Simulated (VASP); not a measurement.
# Nb (Pm-3m) in VASP: single point with PBEsol

Aim: the single point of Nb with PBEsol.

Program: VASP 6.6.1. These are calculated values, not measurements. Logs are shortened: lines on timing, memory, paths and dates and some standing lists are left out, and cuts for length are marked.

**1. The cell of the first run**

It takes space group Pm-3m (No. 221, cubic). The conventional cell has a = 2.684 Å, b = 2.684 Å, c = 2.684 Å, α = 90.00°, β = 90.00°, γ = 90.00°. Within 3.5 Å of Nb (site symmetry m-3m) lie 6 Nb at 2.68 Å.

This isn't the form of Nb at room conditions, which is bcc.

**2. Single point, PBEsol**

Input file INCAR:

```
SYSTEM = Nb
PREC = Accurate ; ENCUT = 500
EDIFF = 1E-6 ; ISMEAR = 1
SIGMA = 0.1 ; LREAL = .FALSE.
LASPH = .TRUE. ; NELM = 120
ALGO = Normal ; ISIF = 2
LWAVE = .FALSE. ; LCHARG = .FALSE.
GGA = PS ; NBANDS = 12
GGA_COMPAT = .FALSE.
```

Input file KPOINTS:

```
Automatic mesh
0
G
  7 7 7
  0 0 0
```

Input file POSCAR:

```
Nb
1.0
    2.6837909117      0.0000000000      0.0000000000
    0.0000000000      2.6837909117      0.0000000000
    0.0000000000      0.0000000000      2.6837909117
Nb
1
Direct
    0.0000000000      0.0000000000      0.0000000000
```

Potentials or basis: VASP PAW PBE potentials, release 64 (Nb_sv).

Started as:

```bash
$ cat potpaw_PBE.64/Nb_sv/POTCAR > POTCAR
$ mpirun -np 1 vasp_std > vasp.out
```

OUTCAR:

```text
SYSTEM = Nb
   PREC = Accurate
   ENCUT = 500
   EDIFF = 1E-6
   ISMEAR = 1
   LREAL = .FALSE.
   LASPH = .TRUE.
   NELM = 120
   ISIF = 2
   GGA = PS

 ion  position               nearest neighbor table
   1  0.000  0.000  0.000-

  LATTYP: Found a simple cubic cell.
 ALAT       =     2.6837909117

  Lattice vectors:

 A1 = (   2.6837909117,   0.0000000000,   0.0000000000)
 A2 = (   0.0000000000,   2.6837909117,   0.0000000000)
 A3 = (   0.0000000000,   0.0000000000,   2.6837909117)

Analysis of symmetry for initial positions (statically):
=====================================================================
 Subroutine PRICEL returns:
 Original cell was already a primitive cell.

 Routine SETGRP: Setting up the symmetry group for a
 simple cubic supercell.

 Subroutine GETGRP returns: Found 48 space group operations
 (whereof 48 operations were pure point group operations)
 out of a pool of 48 trial point group operations.

The static configuration has the point symmetry O_h .

Analysis of symmetry for dynamics (positions and initial velocities):
=====================================================================
 Subroutine PRICEL returns:
 Original cell was already a primitive cell.

 Routine SETGRP: Setting up the symmetry group for a
 simple cubic supercell.

 Subroutine GETGRP returns: Found 48 space group operations
 (whereof 48 operations were pure point group operations)
 out of a pool of 48 trial point group operations.

The dynamic configuration has the point symmetry O_h .

 Subroutine INISYM returns: Found 48 space group operations
 (whereof 48 operations are pure point group operations),
 and found     1 'primitive' translations

----------------------------------------------------------------------------------------

                                     Primitive cell

  volume of cell :      19.3306

  direct lattice vectors                    reciprocal lattice vectors
     2.683790912  0.000000000  0.000000000     0.372607268  0.000000000  0.000000000
     0.000000000  2.683790912  0.000000000     0.000000000  0.372607268  0.000000000
     0.000000000  0.000000000  2.683790912     0.000000000  0.000000000  0.372607268

  length of vectors
     2.683790912  2.683790912  2.683790912     0.372607268  0.372607268  0.372607268

  position of ions in fractional coordinates (direct lattice)
     0.000000000  0.000000000  0.000000000

  ion indices of the primitive-cell ions
   primitive index   ion index
                 1           1

----------------------------------------------------------------------------------------

 KPOINTS: Automatic mesh

Automatic generation of k-mesh.
 Grid dimensions read from file:
 generate k-points for:    7    7    7

 Generating k-lattice:

  Cartesian coordinates                     Fractional coordinates (reciprocal lattice)
     0.053229610  0.000000000  0.000000000     0.142857143  0.000000000  0.000000000
     0.000000000  0.053229610  0.000000000     0.000000000  0.142857143  0.000000000
     0.000000000  0.000000000  0.053229610     0.000000000  0.000000000  0.142857143

  Length of vectors
     0.053229610  0.053229610  0.053229610

  Shift w.r.t. Gamma in fractional coordinates (k-lattice)
     0.000000000  0.000000000  0.000000000

 Subroutine IBZKPT returns following result:
 ===========================================

 Found     20 irreducible k-points:

 Following reciprocal coordinates:
            Coordinates               Weight
  0.000000  0.000000  0.000000      1.000000
  0.142857  0.000000  0.000000      6.000000
  0.285714  0.000000  0.000000      6.000000
  0.428571  0.000000  0.000000      6.000000
  0.142857  0.142857  0.000000     12.000000
  0.285714  0.142857  0.000000     24.000000
[... 12 lines left out ...]
  0.428571  0.428571  0.285714     24.000000
  0.428571  0.428571  0.428571      8.000000
   k-points           NKPTS =     20   k-points in BZ     NKDIM =     20   number of bands    NBANDS=     12
   number of dos      NEDOS =    301   number of ions     NIONS =      1
   total plane-waves  NPLWV =   8000
   dimension x,y,z NGX =    20 NGY =   20 NGZ =   20
   dimension x,y,z NGXF=    40 NGYF=   40 NGZF=   40
   ions per type =               1
   NGX,Y,Z   is equivalent  to a cutoff of  12.39, 12.39, 12.39 a.u.
   NGXF,Y,Z  is equivalent  to a cutoff of  24.78, 24.78, 24.78 a.u.
 SYSTEM =  Nb
   PREC   = accura    normal or accurate (medium, high low for compatibility)
   ISTART =      0    job   : 0-new  1-cont  2-samecut
   ICHARG =      2    charge: 1-file 2-atom 10-const
   ISPIN  =      1    spin polarized calculation?
   LNONCOLLINEAR =      F non collinear calculations
   LSORBIT =      F    spin-orbit coupling
   LASPH  =      T    aspherical Exc in radial PAW
   ENCUT  =  500.0 eV  36.75 Ry    6.06 a.u.   4.89  4.89  4.89*2*pi/ulx,y,z
   NELM   =    120;   NELMIN=  2; NELMDL= -5     # of ELM steps
   EDIFF  = 0.1E-05   stopping-criterion for ELM
   LREAL  =      F    real-space projection
   EDIFFG = 0.1E-04   stopping-criterion for IOM
   NSW    =      0    number of steps for IOM
   IBRION =     -1    ionic relax: 0-MD 1-quasi-New 2-CG
   NFREE  =      0    steps in history (QN), initial steepest desc. (CG)
   ISIF   =      2    stress and relaxation
   ISYM   =      2    0-nonsym 1-usesym 2-fastsym
   POTIM  = 0.5000    time-step for ionic-motion
   TEBEG  =    0.0;   TEEND  =   0.0 temperature during run
   PSTRESS=    0.0 pullay stress
   NELECT =      13.0000    total number of electrons
   NUPDOWN=      -1.0000    fix difference up-down
   EMIN   =  10.00;   EMAX   =-10.00  energy-range for DOS
   EFERMI =   0.00;   METHOD = LEGACY
   ISMEAR =     1;   SIGMA  =   0.10  broadening in eV -4-tet -1-fermi 0-gaus
   EFERMI_NEDOS =   21; number of points for ismear=-14 and -15
   IALGO  =     38    algorithm
   IMIX   =      4    mixing-type and parameters
     AMIX     =   0.40;   BMIX     =  1.00
     AMIX_MAG =   1.60;   BMIX_MAG =  1.00
  volume/ion in A,a.u.               =      19.33       130.45
  Fermi-wavevector in a.u.,A,eV,Ry     =   1.434302  2.710438 27.990208  2.057222
  Thomas-Fermi vector in A             =   2.553725
   LORBIT       =      0    0 simple, 1 ext, 2 COOP (PROOUT), +10 PAW based schemes
   GGA     = PS    functional components
   LHFCALC =     F    Hartree Fock is set to
   AEXX    =    0.0000 exact exchange contribution
   IVDW    =     0    specifies the selected vdW correction
   LEPSILON=     F    determine dielectric tensor
   LRPA    =     F    only Hartree local field effects (RPA)
 non-spin polarized calculation
 Methfessel and Paxton  Order N= 1 SIGMA  =   0.10
  energy-cutoff  :      500.00
  volume of cell :       19.33
 maximum number of plane-waves:       505
 NGX is ok and might be reduce to    20

 number of electron      12.9999998 magnetization

 Free energy of the ion-electron system (eV)
  ---------------------------------------------------
  ext. energy  EPLUGINS =         0.00000000
  ---------------------------------------------------
  free energy    TOTEN  =       -10.00961113 eV

  energy without entropy =      -10.00900212  energy(sigma->0) =      -10.00940813

 E-fermi :   9.9797     XC(G=0): -12.1522

 val. band max:        9.9520797193   @ k =   0.2857   0.2857   0.2857
 cond. band min:      10.0150528485   @ k =   0.4286   0.4286   0.1429
 fundamental gap:      0.0629731292
 Fermi energy:         9.9797471633

 k-point     1 :       0.0000    0.0000    0.0000
  band No.  band energies     occupation
      1     -44.3845      2.00000
      2     -19.6017      2.00000
      3     -19.6017      2.00000
      4     -19.6017      2.00000
      5       4.4661      2.00000
      6       7.2595      2.00000
      7       7.2595      2.00000
      8      15.5284      0.00000
      9      15.5284      0.00000
     10      15.5284      0.00000
     11      25.0887      0.00000
     12      25.0887      0.00000

 k-point     2 :       0.1429    0.0000    0.0000
  band No.  band energies     occupation
      1     -44.3445      2.00000
      2     -19.9306      2.00000
      3     -19.5734      2.00000
      4     -19.5734      2.00000
      5       5.0324      2.00000
      6       7.4184      2.00000
      7       7.9528      2.00000
      8      14.6583      0.00000
      9      14.6583      0.00000
     10      15.5935      0.00000
     11      22.8637      0.00000
     12      26.2646      0.00000

 k-point     3 :       0.2857    0.0000    0.0000
  band No.  band energies     occupation
      1     -44.2532      2.00000
      2     -20.6266      2.00000
      3     -19.5091      2.00000
      4     -19.5091      2.00000
      5       6.2470      2.00000
      6       7.8034      2.00000
      7       9.6892      2.00031
      8      13.1630      0.00000
      9      13.1630      0.00000
     10      15.7442      0.00000
     11      20.2837      0.00000
     12      25.7493      0.00000
[... 226 lines left out ...]
 k-point    19 :       0.4286    0.4286    0.2857
  band No.  band energies     occupation
      1     -43.8577      2.00000
      2     -20.7932      2.00000
      3     -20.7856      2.00000
      4     -20.2401      2.00000
      5       7.0124      2.00000
      6       8.8745      2.00000
      7       9.0084      2.00000
      8      13.2339      0.00000
      9      16.5620      0.00000
     10      19.2823      0.00000
     11      20.4584      0.00000
     12      22.3734      0.00000

 k-point    20 :       0.4286    0.4286    0.4286
  band No.  band energies     occupation
      1     -43.7882      2.00000
      2     -20.7214      2.00000
      3     -20.7112      2.00000
      4     -20.7112      2.00000
      5       7.5100      2.00000
      6       7.8356      2.00000
      7       7.8356      2.00000
      8      16.7886      0.00000
      9      16.7886      0.00000
     10      18.3329      0.00000
     11      21.1982      0.00000
     12      24.1668      0.00000

------------------------ aborting loop because EDIFF is reached ----------------------------------------

  FORCE on cell =-STRESS in cart. coord.  units (eV):
  Direction    XX          YY          ZZ          XY          YZ          ZX
  --------------------------------------------------------------------------------------
  -------------------------------------------------------------------------------------
  Total       -0.0346107     -0.0346107     -0.0346107      0.0000000     -0.0000000      0.0000000
  in kB       -2.8686312     -2.8686312     -2.8686312      0.0000000     -0.0000000      0.0000000
  external PRESSURE =      -2.8686312 kB  Pullay stress =       0.0000000 kB

 VOLUME and BASIS-vectors are now :
 -----------------------------------------------------------------------------
  energy-cutoff  :      500.00
  volume of cell :       19.33
      direct lattice vectors                 reciprocal lattice vectors
     2.683790912  0.000000000  0.000000000     0.372607268  0.000000000  0.000000000
     0.000000000  2.683790912  0.000000000     0.000000000  0.372607268  0.000000000
     0.000000000  0.000000000  2.683790912     0.000000000  0.000000000  0.372607268

 POSITION                                       TOTAL-FORCE (eV/Angst)
 -----------------------------------------------------------------------------------
      0.00000      0.00000      0.00000         0.000000      0.000000      0.000000
 -----------------------------------------------------------------------------------
    total drift:                               -0.000000      0.000000      0.000000

  FREE ENERGIE OF THE ION-ELECTRON SYSTEM (eV)
  ---------------------------------------------------
  free  energy   TOTEN  =       -10.0096111345 eV

  energy  without entropy=      -10.0090021231  energy(sigma->0) =      -10.00940813
```

It used 5.5 s of CPU time on 1 thread of Intel Xeon 8481C, on a shared host.

Results:

| Property | Result |
| --- | --- |
| Free energy | -10.0096 eV |
| Pressure | -0.3 GPa |
| Band gap on the k mesh | zero (an odd number of electrons rules out a gap without spin polarisation) |

Caveat: the PAW data sets were made with another functional, which shifts forces and pressure a little.

The gap in the log of VASP goes by the Fermi energy; the results here count the filled bands.